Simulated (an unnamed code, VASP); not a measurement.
# Two plane-wave programs on CuCl2

```xyz
3
Lattice="-2.2845 2.2845 6.9502 2.2845 -2.2845 6.9502 2.2845 2.2845 -6.9502" Properties=species:S:1:pos:R:3 pbc="T T T"
Cu    0.0000    0.0000    0.0000
Cl    2.2845    0.0000    0.0000
Cl    0.0000    2.2845    0.0000
```

Alike in both runs: task single point; functional PBEsol; k mesh 8 × 8 × 8; occupations fermi-dirac, width 0.05 eV; no spin polarisation.

|  | VASP | unnamed code |
| --- | --- | --- |
| version | VASP 6.6.1 | unnamed code |
| potentials or method | VASP PAW PBE potentials, release 64 (Cu, Cl) | unnamed-code PAW |
| plane-wave cutoff (eV) | 520 | 420 |
| valence electrons in the cell | 25 | 33 |

The unnamed code gave:

```
gap on the k mesh at the Fermi level (eV)                     : none
pressure (GPa)                                                : -1.6
traceless stress, the component that is largest in VASP (GPa) : 1.63
```

Problem. What did VASP give for the same quantities?

Solution. gap on the k mesh at the Fermi level (eV): none; pressure (GPa): -1.6; traceless stress, the component that is largest in VASP (GPa): 1.57.

VASP's potentials were made for PBE, not for PBEsol. A gap of «none» marks a metal or a gap that the smearing closes. VASP's potentials hold 25 valence electrons a cell and the unnamed code's 33, so a difference there can come from the potentials and not from the codes.

Run times:

- unnamed code: 5.1 s of wall time on 2 threads of an Arm Neoverse V1, started by `dft run input.yaml --threads 2 --pin off --max-ram 5632MiB --backend cpu --events-out ev --progress --plain --runs-dir out`.

Each time is that of a single run on a shared host, so it is rough. A time includes anything else that the run computed. The unnamed code was a development build. These times show the scale of the cost.
